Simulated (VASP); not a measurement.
# Li in VASP: single point with PBEsol

Aim: the single point of Li with PBEsol.

Everything below comes from runs of VASP 6.6.1. Logs are shortened: lines on timing, memory, paths and dates and some standing lists are left out, and cuts for length are marked.

## Step 1: The cell of the first run

The cell holds a sublattice, 3 atoms: a = 4.718 Å, b = 8.738 Å, c = 10.838 Å, α = 105.59°, β = 102.55°, γ = 105.61°.

## Step 2: Single point, PBEsol

Input file INCAR:

```
PREC = Accurate ; ENCUT = 650
EDIFF = 1E-6 ; ISMEAR = 0
SIGMA = 0.1 ; LREAL = F
LASPH = T ; NELM = 120
ALGO = Normal ; ISIF = 2
LWAVE = F ; LCHARG = T
GGA = PS ; LELF = T
LVHAR = T ; NBANDS = 12
GGA_COMPAT = F
```

Input file KPOINTS:

```
regular mesh
0
Gamma
  6 4 4
```

Input file POSCAR:

```
Li
1.0
    4.7184182695      0.0000000000      0.0000000000
   -2.3511656165      8.4154778107      0.0000000000
   -2.3556670047     -3.6832482549      9.9173328224
Li
3
Direct
    0.7456109300      0.6937564800      0.7932781100
    0.9964696000      0.5016036800      0.5019671300
    0.2616353300      0.3116671400      0.2066823700
```

Potentials or basis: VASP PAW PBE potentials, release 64 (Li_sv).

Launch:

```bash
$ cat potpaw_PBE.64/Li_sv/POTCAR > POTCAR
$ mpirun -np 1 vasp_std > vasp.out
```

OUTCAR:

```text
PREC = Accurate
   ENCUT = 650
   EDIFF = 1E-6
   ISMEAR = 0
   LREAL = F
   LASPH = T
   NELM = 120
   ISIF = 2
   GGA = PS

 ion  position               nearest neighbor table
   1  0.746  0.694  0.793-
   2  0.996  0.502  0.502-
   3  0.262  0.312  0.207-

  LATTYP: Found a triclinic cell.
 ALAT       =     8.7420908200
 B/A-ratio  =     1.2569672942
 C/A-ratio  =     0.5397356727
 COS(alpha) =     0.0010543409
 COS(beta)  =     0.2707879273
 COS(gamma) =     0.4148479671

  Lattice vectors:

 A1 = (   2.3672526530,   8.4154778107,   0.0000000000)
 A2 = (   0.0115856483,   4.7322295558,   9.9173328224)
 A3 = (   4.7184182695,   0.0000000000,   0.0000000000)

Analysis of symmetry for initial positions (statically):
=====================================================================
 Subroutine PRICEL returns:
 Original cell was already a primitive cell.

 Routine SETGRP: Setting up the symmetry group for a
 triclinic supercell.

 Subroutine GETGRP returns: Found  1 space group operations
 (whereof  1 operations were pure point group operations)
 out of a pool of  2 trial point group operations.

The static configuration has the point symmetry C_1 .

Analysis of symmetry for dynamics (positions and initial velocities):
=====================================================================
 Subroutine PRICEL returns:
 Original cell was already a primitive cell.

 Routine SETGRP: Setting up the symmetry group for a
 triclinic supercell.

 Subroutine GETGRP returns: Found  1 space group operations
 (whereof  1 operations were pure point group operations)
 out of a pool of  2 trial point group operations.

The dynamic configuration has the point symmetry C_1 .

 Subroutine INISYM returns: Found  1 space group operations
 (whereof  1 operations are pure point group operations),
 and found     1 'primitive' translations

----------------------------------------------------------------------------------------

                                     Primitive cell

  volume of cell :     393.7949

  direct lattice vectors                    reciprocal lattice vectors
     4.718418269  0.000000000  0.000000000     0.211935429  0.059211765  0.072332041
[... 81 lines left out ...]
   ICHARG =      2    charge: 1-file 2-atom 10-const
   ISPIN  =      1    spin polarized calculation?
   LNONCOLLINEAR =      F non collinear calculations
   LSORBIT =      F    spin-orbit coupling
   LASPH  =      T    aspherical Exc in radial PAW
   ENCUT  =  650.0 eV  47.77 Ry    6.91 a.u.   9.81 18.16 22.53*2*pi/ulx,y,z
   NELM   =    120;   NELMIN=  2; NELMDL= -5     # of ELM steps
   EDIFF  = 0.1E-05   stopping-criterion for ELM
   LREAL  =      F    real-space projection
[... 7 lines left out ...]
   TEBEG  =    0.0;   TEEND  =   0.0 temperature during run
   PSTRESS=    0.0 pullay stress
   NELECT =       9.0000    total number of electrons
   NUPDOWN=      -1.0000    fix difference up-down
   EMIN   =  10.00;   EMAX   =-10.00  energy-range for DOS
   EFERMI =   0.00;   METHOD = LEGACY
   ISMEAR =     0;   SIGMA  =   0.10  broadening in eV -4-tet -1-fermi 0-gaus
   EFERMI_NEDOS =   21; number of points for ismear=-14 and -15
   IALGO  =     38    algorithm
   IMIX   =      4    mixing-type and parameters
     AMIX     =   0.40;   BMIX     =  1.00
     AMIX_MAG =   1.60;   BMIX_MAG =  1.00
  volume/ion in A,a.u.               =     131.26       885.82
  Fermi-wavevector in a.u.,A,eV,Ry     =   0.464585  0.877939  2.936677  0.215840
  Thomas-Fermi vector in A             =   1.453405
   LORBIT       =      0    0 simple, 1 ext, 2 COOP (PROOUT), +10 PAW based schemes
   GGA     = PS    functional components
   LHFCALC =     F    Hartree Fock is set to
   AEXX    =    0.0000 exact exchange contribution
   IVDW    =     0    specifies the selected vdW correction
   LEPSILON=     F    determine dielectric tensor
   LRPA    =     F    only Hartree local field effects (RPA)
 non-spin polarized calculation
 Gauss-broadening in eV      SIGMA  =   0.10
  energy-cutoff  :      650.00
  volume of cell :      393.79
 maximum number of plane-waves:     14852
   NGX = 19   NGY = 37   NGZ = 45

 number of electron       9.0000002 magnetization

 Free energy of the ion-electron system (eV)
  ---------------------------------------------------
  ext. energy  EPLUGINS =         0.00000000
  ---------------------------------------------------
  free energy    TOTEN  =        -2.91099521 eV

  energy without entropy =       -2.89604119  energy(sigma->0) =       -2.90351820

 E-fermi :  -2.0323     XC(G=0):  -3.1864

 val. band max:       -2.0408404840   @ k =   0.3333   0.0000   0.0000
 cond. band min:      -2.0015988360   @ k =   0.5000   0.2500   0.2500
 fundamental gap:      0.0392416480
 Fermi energy:        -2.0323153107

 k-point     1 :       0.0000    0.0000    0.0000
  band No.  band energies     occupation
      1     -50.2451      2.00000
      2     -50.2366      2.00000
      3     -49.9356      2.00000
      4      -3.4302      2.00000
      5      -2.4050      2.00000
      6      -1.8427      0.00733
      7      -0.7655      0.00000
      8      -0.5509      0.00000
      9       0.0079      0.00000
     10       0.8723      0.00000
     11       1.0385      0.00000
     12       1.6037      0.00000
[... 331 lines left out ...]
 k-point    24 :       0.5000    0.2500    0.2500
  band No.  band energies     occupation
      1     -50.2450      2.00000
      2     -50.2366      2.00000
      3     -49.9356      2.00000
      4      -2.0016      0.66400
      5      -1.8617      0.01584
      6      -1.2708      0.00000
      7      -0.7724      0.00000
      8      -0.6328      0.00000
      9       0.1753      0.00000
     10       0.2084      0.00000
     11       0.7515      0.00000
     12       0.7889      0.00000

 [... further k-points ...]
[... 5 lines left out ...]
  --------------------------------------------------------------------------------------
  -------------------------------------------------------------------------------------
  Total       -3.2597009     -0.3851959     -1.8447411     -0.0017952     -0.3709457     -0.0041786
  in kB      -13.2622810     -1.5671916     -7.5054357     -0.0073039     -1.5092138     -0.0170008
  external PRESSURE =      -7.4449694 kB  Pullay stress =       0.0000000 kB

 VOLUME and BASIS-vectors are now :
 -----------------------------------------------------------------------------
  energy-cutoff  :      650.00
  volume of cell :      393.79
      direct lattice vectors                 reciprocal lattice vectors
     4.718418269  0.000000000  0.000000000     0.211935429  0.059211765  0.072332041
    -2.351165616  8.415477811  0.000000000     0.000000000  0.118828666  0.044132377
    -2.355667005 -3.683248255  9.917332822     0.000000000  0.000000000  0.100833563

 POSITION                                       TOTAL-FORCE (eV/Angst)
 -----------------------------------------------------------------------------------
      0.01827      2.91645      7.86720        -0.002580     -0.022556     -0.196008
      2.33994      2.37237      4.97818         0.004539      0.002820     -0.003044
      0.01485      1.86157      2.04974        -0.001959      0.019736      0.199051
 -----------------------------------------------------------------------------------
    total drift:                                0.000658      0.000205      0.000409

  FREE ENERGIE OF THE ION-ELECTRON SYSTEM (eV)
  ---------------------------------------------------
  free  energy   TOTEN  =        -2.9109952075 eV

  energy  without entropy=       -2.8960411872  energy(sigma->0) =       -2.90351820
```

stdout:

```text
POSCAR found type information on POSCAR Li
 POSCAR found :  1 types and       3 ions
 scaLAPACK will be used
 -----------------------------------------------------------------------------
|                                                                             |
|                                                                             |
|     You enforced a specific xc type in the INCAR file but a different       |
|     I HOPE YOU KNOW WHAT YOU ARE DOING!                                     |
|                                                                             |
 -----------------------------------------------------------------------------

 LDA part: xc-table for (Slater+PW92), standard interpolation
 POSCAR, INCAR and KPOINTS ok, starting setup
 FFT: planning ... GRIDC
 FFT: planning ... GRID_SOFT
 FFT: planning ... GRID
 WAVECAR not read
 entering main loop
```

It took 5 min on 1 thread of Intel Xeon (Emerald Rapids), shared host; peak memory 0.71 GiB.

Results:

```
Free energy            : -2.9110 eV
Pressure               : -0.7 GPa
Largest force          : 0.200 eV/Å
Band gap on the k mesh : zero (an odd number of electrons rules out a gap without spin polarisation)
```

Forces in eV/Å, atoms in the order of the input:
```
Li  -0.003 -0.023 -0.196
Li   0.005  0.003 -0.003
Li  -0.002  0.020  0.199
```

Levels at points of the mesh, in eV from the Fermi level:
```
           k point  band 1  band 2  band 3  band 4  band 5  band 6  band 7  band 8  band 9  band 10
(0.00, 0.00, 0.00)  -48.21  -48.20  -47.90   -1.40   -0.37    0.19    1.27    1.48    2.04     2.90
(0.50, 0.00, 0.00)  -48.21  -48.20  -47.90    0.10    0.24    0.59    0.83    2.13    2.26     2.60
(0.00, 0.50, 0.00)  -48.21  -48.20  -47.90   -1.27   -0.66    0.68    0.75    1.36    1.65     3.41
(0.50, 0.50, 0.00)  -48.21  -48.20  -47.90    0.04    0.15    0.77    1.25    1.40    2.21     2.43
(0.00, 0.00, 0.50)  -48.21  -48.20  -47.90   -1.26   -0.84    1.01    1.18    1.27    2.03     2.75
(0.50, 0.00, 0.50)  -48.21  -48.20  -47.90    0.04    0.15    0.76    1.25    1.41    2.21     2.43
(0.00, 0.50, 0.50)  -48.21  -48.20  -47.90   -1.29   -0.51    0.27    0.66    1.84    1.94     3.11
(0.50, 0.50, 0.50)  -48.21  -48.20  -47.90    0.10    0.24    0.59    0.83    2.13    2.26     2.60
```

Caveat: the PAW data sets were made with another functional, which shifts forces and pressure a little.

The gap in the log of VASP goes by the Fermi energy; the results here count the filled bands.